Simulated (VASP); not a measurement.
# MgF2 (Fm-3m) in VASP: single point with PBE

Aim: the single point of MgF2 with PBE.

Program: VASP 6.6.1. These are calculated values, not measurements. Logs are shortened: lines on timing, memory, paths and dates and some standing lists are left out, and cuts for length are marked.

## 1. The cell of the first run

It takes space group Fm-3m (No. 225, cubic). The conventional cell has a = 4.789 Å, b = 4.789 Å, c = 4.789 Å, α = 90.00°, β = 90.00°, γ = 90.00°. Within 2.7 Å of Mg (site symmetry m-3m) lie 8 F at 2.07 Å. Within 2.7 Å of F (site symmetry -43m) lie 4 Mg at 2.07 Å and 6 F at 2.39 Å.

## 2. Single point, PBE (strain -2.7%)

Contents of INCAR:

```
SYSTEM = MgF2
PREC = Accurate ; ENCUT = 840
EDIFF = 1E-6 ; ISMEAR = -1
SIGMA = 0.02 ; LREAL = .FALSE.
LASPH = .TRUE. ; NELM = 120
ALGO = Normal ; ISIF = 2
LWAVE = .FALSE. ; LCHARG = .FALSE.
GGA = PE ; NBANDS = 19
GGA_COMPAT = .FALSE.
```

Contents of KPOINTS:

```
regular mesh
0
G
  10 10 10
  0 0 0
```

Contents of POSCAR:

```
MgF2
1.0
    0.0000000000      2.3946352630      2.3946352630
    2.3946352630      0.0000000000      2.3946352630
    2.3946352630      2.3946352630      0.0000000000
Mg F
1 2
Direct
    0.0000000000      0.0000000000      0.0000000000
    0.2500000000      0.2500000000      0.2500000000
    0.7500000000      0.7500000000      0.7500000000
```

Potentials or basis: VASP PAW PBE potentials, release 64 (Mg_sv, F).

The run is started by

```
$ cat potpaw_PBE.64/Mg_sv/POTCAR potpaw_PBE.64/F/POTCAR > POTCAR
$ mpirun -np 1 vasp_std > vasp.out
```

OUTCAR:

```text
SYSTEM = MgF2
   PREC = Accurate
   ENCUT = 840
   EDIFF = 1E-6
   ISMEAR = -1
   LREAL = .FALSE.
   LASPH = .TRUE.
   NELM = 120
   ISIF = 2
   GGA = PE

 ion  position               nearest neighbor table
   1  0.000  0.000  0.000-   2 2.07   3 2.07   3 2.07   3 2.07   3 2.07   2 2.07   2 2.07   2 2.07

   2  0.250  0.250  0.250-   1 2.07   1 2.07   1 2.07   1 2.07
   3  0.750  0.750  0.750-   1 2.07   1 2.07   1 2.07   1 2.07

  LATTYP: Found a face centered cubic cell.
 ALAT       =     4.7892705260

  Lattice vectors:

 A1 = (   0.0000000000,   2.3946352630,   2.3946352630)
 A2 = (   2.3946352630,   0.0000000000,   2.3946352630)
 A3 = (   2.3946352630,   2.3946352630,   0.0000000000)

Analysis of symmetry for initial positions (statically):
=====================================================================
 Subroutine PRICEL returns:
 Original cell was already a primitive cell.

 Routine SETGRP: Setting up the symmetry group for a
 face centered cubic supercell.

 Subroutine GETGRP returns: Found 48 space group operations
 (whereof 48 operations were pure point group operations)
 out of a pool of 48 trial point group operations.

The static configuration has the point symmetry O_h .

Analysis of symmetry for dynamics (positions and initial velocities):
=====================================================================
 Subroutine PRICEL returns:
 Original cell was already a primitive cell.

 Routine SETGRP: Setting up the symmetry group for a
 face centered cubic supercell.

 Subroutine GETGRP returns: Found 48 space group operations
 (whereof 48 operations were pure point group operations)
 out of a pool of 48 trial point group operations.

The dynamic configuration has the point symmetry O_h .

 Subroutine INISYM returns: Found 48 space group operations
 (whereof 48 operations are pure point group operations),
 and found     1 'primitive' translations

----------------------------------------------------------------------------------------

                                     Primitive cell

  volume of cell :      27.4630

  direct lattice vectors                    reciprocal lattice vectors
     0.000000000  2.394635263  2.394635263    -0.208800066  0.208800066  0.208800066
     2.394635263  0.000000000  2.394635263     0.208800066 -0.208800066  0.208800066
     2.394635263  2.394635263  0.000000000     0.208800066  0.208800066 -0.208800066

  length of vectors
     3.386525666  3.386525666  3.386525666     0.361652322  0.361652322  0.361652322

  position of ions in fractional coordinates (direct lattice)
     0.000000000  0.000000000  0.000000000
     0.250000000  0.250000000  0.250000000
     0.750000000  0.750000000  0.750000000

  ion indices of the primitive-cell ions
   primitive index   ion index
                 1           1
                 2           2
                 3           3

----------------------------------------------------------------------------------------

 KPOINTS: regular mesh

Automatic generation of k-mesh.
 Grid dimensions read from file:
 generate k-points for:   10   10   10

 Generating k-lattice:

  Cartesian coordinates                     Fractional coordinates (reciprocal lattice)
    -0.020880007  0.020880007  0.020880007     0.100000000  0.000000000  0.000000000
     0.020880007 -0.020880007  0.020880007     0.000000000  0.100000000  0.000000000
     0.020880007  0.020880007 -0.020880007     0.000000000  0.000000000  0.100000000

  Length of vectors
     0.036165232  0.036165232  0.036165232

  Shift w.r.t. Gamma in fractional coordinates (k-lattice)
     0.000000000  0.000000000  0.000000000

 Subroutine IBZKPT returns following result:
 ===========================================

 Found     47 irreducible k-points:

 Following reciprocal coordinates:
            Coordinates               Weight
  0.000000  0.000000  0.000000      1.000000
  0.100000  0.000000  0.000000      8.000000
  0.200000  0.000000  0.000000      8.000000
  0.300000  0.000000  0.000000      8.000000
  0.400000  0.000000  0.000000      8.000000
  0.500000  0.000000  0.000000      4.000000
[... 16 lines left out ...]
  0.300000  0.300000  0.000000      6.000000
  0.400000  0.300000  0.000000     24.000000
 [... further k-points ...]
   k-points           NKPTS =     47   k-points in BZ     NKDIM =     47   number of bands    NBANDS=     19
   number of dos      NEDOS =    301   number of ions     NIONS =      3
   total plane-waves  NPLWV =  32768
   dimension x,y,z NGX =    32 NGY =   32 NGZ =   32
   dimension x,y,z NGXF=    64 NGYF=   64 NGZF=   64
   ions per type =               1   2
   NGX,Y,Z   is equivalent  to a cutoff of  15.71, 15.71, 15.71 a.u.
   NGXF,Y,Z  is equivalent  to a cutoff of  31.42, 31.42, 31.42 a.u.
 SYSTEM =  MgF2
   PREC   = accura    normal or accurate (medium, high low for compatibility)
   ISTART =      0    job   : 0-new  1-cont  2-samecut
   ICHARG =      2    charge: 1-file 2-atom 10-const
   ISPIN  =      1    spin polarized calculation?
   LNONCOLLINEAR =      F non collinear calculations
   LSORBIT =      F    spin-orbit coupling
   LASPH  =      T    aspherical Exc in radial PAW
   ENCUT  =  840.0 eV  61.74 Ry    7.86 a.u.   8.00  8.00  8.00*2*pi/ulx,y,z
   NELM   =    120;   NELMIN=  2; NELMDL= -5     # of ELM steps
   EDIFF  = 0.1E-05   stopping-criterion for ELM
   LREAL  =      F    real-space projection
   EDIFFG = 0.1E-04   stopping-criterion for IOM
   NSW    =      0    number of steps for IOM
   IBRION =     -1    ionic relax: 0-MD 1-quasi-New 2-CG
   NFREE  =      0    steps in history (QN), initial steepest desc. (CG)
   ISIF   =      2    stress and relaxation
   ISYM   =      2    0-nonsym 1-usesym 2-fastsym
   POTIM  = 0.5000    time-step for ionic-motion
   TEBEG  =    0.0;   TEEND  =   0.0 temperature during run
   PSTRESS=    0.0 pullay stress
   NELECT =      24.0000    total number of electrons
   NUPDOWN=      -1.0000    fix difference up-down
   EMIN   =  10.00;   EMAX   =-10.00  energy-range for DOS
   EFERMI =   0.00;   METHOD = LEGACY
   ISMEAR =    -1;   SIGMA  =   0.02  broadening in eV -4-tet -1-fermi 0-gaus
   EFERMI_NEDOS =   21; number of points for ismear=-14 and -15
   IALGO  =     38    algorithm
   IMIX   =      4    mixing-type and parameters
     AMIX     =   0.40;   BMIX     =  1.00
     AMIX_MAG =   1.60;   BMIX_MAG =  1.00
  volume/ion in A,a.u.               =       9.15        61.78
  Fermi-wavevector in a.u.,A,eV,Ry     =   1.565174  2.957749 33.331126  2.449769
  Thomas-Fermi vector in A             =   2.667689
   LORBIT       =      0    0 simple, 1 ext, 2 COOP (PROOUT), +10 PAW based schemes
   GGA     = PE    functional components
   LHFCALC =     F    Hartree Fock is set to
   AEXX    =    0.0000 exact exchange contribution
   IVDW    =     0    specifies the selected vdW correction
   LEPSILON=     F    determine dielectric tensor
   LRPA    =     F    only Hartree local field effects (RPA)
 non-spin polarized calculation
  energy-cutoff  :      840.00
  volume of cell :       27.46
 maximum number of plane-waves:      1533
   NGX = 17   NGY = 17   NGZ = 17

 number of electron      23.9999992 magnetization

 Free energy of the ion-electron system (eV)
  ---------------------------------------------------
  ext. energy  EPLUGINS =         0.00000000
  ---------------------------------------------------
  free energy    TOTEN  =       -15.08455776 eV

  energy without entropy =      -15.08455776  energy(sigma->0) =      -15.08455776

 E-fermi :   1.1123     XC(G=0): -10.8807

 val. band max:        0.7188895464   @ k =   0.5000   0.5000   0.0000
 cond. band min:       7.7946937553   @ k =   0.0000   0.0000   0.0000
 fundamental gap:      7.0758042089
 Fermi energy:         1.1123006722

 k-point     1 :       0.0000    0.0000    0.0000
  band No.  band energies     occupation
      1     -70.7622      2.00000
      2     -37.5150      2.00000
      3     -37.5150      2.00000
      4     -37.5150      2.00000
      5     -21.2197      2.00000
      6     -18.8701      2.00000
[... 11 lines left out ...]
     18      19.7132      0.00000
     19      23.6381      0.00000

 k-point     2 :       0.1000    0.0000    0.0000
  band No.  band energies     occupation
      1     -70.7621      2.00000
      2     -37.5181      2.00000
      3     -37.5154      2.00000
      4     -37.5154      2.00000
      5     -21.1552      2.00000
      6     -18.9259      2.00000
[... 11 lines left out ...]
     18      19.7813      0.00000
     19      24.2469      0.00000

 k-point     3 :       0.2000    0.0000    0.0000
  band No.  band energies     occupation
      1     -70.7618      2.00000
      2     -37.5262      2.00000
      3     -37.5164      2.00000
      4     -37.5164      2.00000
      5     -20.9711      2.00000
      6     -19.0862      2.00000
[... 11 lines left out ...]
     18      19.9327      0.00000
     19      24.9963      0.00000

 k-point     4 :       0.3000    0.0000    0.0000
  band No.  band energies     occupation
      1     -70.7614      2.00000
      2     -37.5360      2.00000
      3     -37.5175      2.00000
      4     -37.5175      2.00000
      5     -20.6927      2.00000
      6     -19.3329      2.00000
[... 11 lines left out ...]
     18      20.0339      0.00000
     19      24.5707      0.00000

 k-point     5 :       0.4000    0.0000    0.0000
  band No.  band energies     occupation
      1     -70.7609      2.00000
      2     -37.5439      2.00000
      3     -37.5185      2.00000
      4     -37.5185      2.00000
      5     -20.3557      2.00000
      6     -19.6423      2.00000
[... 11 lines left out ...]
     18      19.9210      0.00000
     19      24.1354      0.00000

 k-point     6 :       0.5000    0.0000    0.0000
  band No.  band energies     occupation
      1     -70.7608      2.00000
      2     -37.5469      2.00000
      3     -37.5188      2.00000
      4     -37.5188      2.00000
      5     -20.0321      2.00000
      6     -19.9550      2.00000
[... 11 lines left out ...]
     18      19.4785      0.00000
     19      24.1428      0.00000

 k-point     7 :       0.1000    0.1000    0.0000
  band No.  band energies     occupation
      1     -70.7621      2.00000
      2     -37.5184      2.00000
      3     -37.5159      2.00000
      4     -37.5159      2.00000
      5     -21.1347      2.00000
      6     -18.9422      2.00000
[... 11 lines left out ...]
     18      19.9721      0.00000
     19      24.4839      0.00000

 k-point     8 :       0.2000    0.1000    0.0000
  band No.  band energies     occupation
      1     -70.7619      2.00000
      2     -37.5243      2.00000
      3     -37.5170      2.00000
      4     -37.5168      2.00000
      5     -20.9936      2.00000
      6     -19.0611      2.00000
[... 256 lines left out ...]
 k-point    20 :      -0.4000    0.2000    0.0000
  band No.  band energies     occupation
      1     -70.7606      2.00000
      2     -37.5425      2.00000
      3     -37.5272      2.00000
      4     -37.5201      2.00000
      5     -20.0428      2.00000
      6     -19.8818      2.00000
[... 11 lines left out ...]
     18      20.0965      0.00000
     19      25.4864      0.00000

 k-point    21 :      -0.3000    0.2000    0.0000
  band No.  band energies     occupation
      1     -70.7609      2.00000
      2     -37.5391      2.00000
      3     -37.5266      2.00000
      4     -37.5189      2.00000
      5     -20.3417      2.00000
      6     -19.6117      2.00000
[... 11 lines left out ...]
     18      19.7461      0.00000
     19      25.7090      0.00000

 k-point    22 :      -0.2000    0.2000    0.0000
  band No.  band energies     occupation
      1     -70.7613      2.00000
      2     -37.5346      2.00000
      3     -37.5233      2.00000
      4     -37.5175      2.00000
      5     -20.6196      2.00000
      6     -19.3768      2.00000
[... 11 lines left out ...]
     18      19.8258      0.00000
     19      25.5814      0.00000

 k-point    23 :       0.3000    0.3000    0.0000
  band No.  band energies     occupation
      1     -70.7610      2.00000
      2     -37.5373      2.00000
      3     -37.5211      2.00000
      4     -37.5211      2.00000
      5     -20.6026      2.00000
      6     -19.3392      2.00000
[... 11 lines left out ...]
     18      22.0412      0.00000
     19      23.1981      0.00000

 k-point    24 :       0.4000    0.3000    0.0000
  band No.  band energies     occupation
      1     -70.7608      2.00000
      2     -37.5418      2.00000
      3     -37.5234      2.00000
      4     -37.5222      2.00000
      5     -20.4260      2.00000
      6     -19.4689      2.00000
[... 11 lines left out ...]
     18      22.6143      0.00000
     19      22.8203      0.00000

 [... further k-points ...]

------------------------ aborting loop because EDIFF is reached ----------------------------------------

  FORCE on cell =-STRESS in cart. coord.  units (eV):
  Direction    XX          YY          ZZ          XY          YZ          ZX
  --------------------------------------------------------------------------------------
  -------------------------------------------------------------------------------------
  Total        3.0500135      3.0500135      3.0500135     -0.0000000     -0.0000000     -0.0000000
  in kB      177.9361630    177.9361630    177.9361630     -0.0000000     -0.0000000     -0.0000000
  external PRESSURE =     177.9361630 kB  Pullay stress =       0.0000000 kB

 VOLUME and BASIS-vectors are now :
 -----------------------------------------------------------------------------
  energy-cutoff  :      840.00
  volume of cell :       27.46
      direct lattice vectors                 reciprocal lattice vectors
     0.000000000  2.394635263  2.394635263    -0.208800066  0.208800066  0.208800066
     2.394635263  0.000000000  2.394635263     0.208800066 -0.208800066  0.208800066
     2.394635263  2.394635263  0.000000000     0.208800066  0.208800066 -0.208800066

 POSITION                                       TOTAL-FORCE (eV/Angst)
 -----------------------------------------------------------------------------------
      0.00000      0.00000      0.00000        -0.000000     -0.000000     -0.000000
      1.19732      1.19732      1.19732         0.000000      0.000000      0.000000
      3.59195      3.59195      3.59195        -0.000000     -0.000000     -0.000000
 -----------------------------------------------------------------------------------
    total drift:                                0.000000     -0.000000      0.000000

  FREE ENERGIE OF THE ION-ELECTRON SYSTEM (eV)
  ---------------------------------------------------
  free  energy   TOTEN  =       -15.0845577644 eV

  energy  without entropy=      -15.0845577644  energy(sigma->0) =      -15.08455776
```

It took 29 s on 1 thread of AMD EPYC 7R43 (Zen 3), shared host; peak memory 0.16 GiB.

What came out:

```yaml
Free_energy: -15.0846 eV
Pressure: 17.8 GPa
Band_gap_on_the_k_mesh: 7.08 eV (least direct gap 7.83 eV)
```

Caveat: the cell differs from its parent crystal (strain -2.7%); the cell stands under pressure; the structure was generated, so it needn't be the stable form of MgF2. A k mesh can miss the band edges.
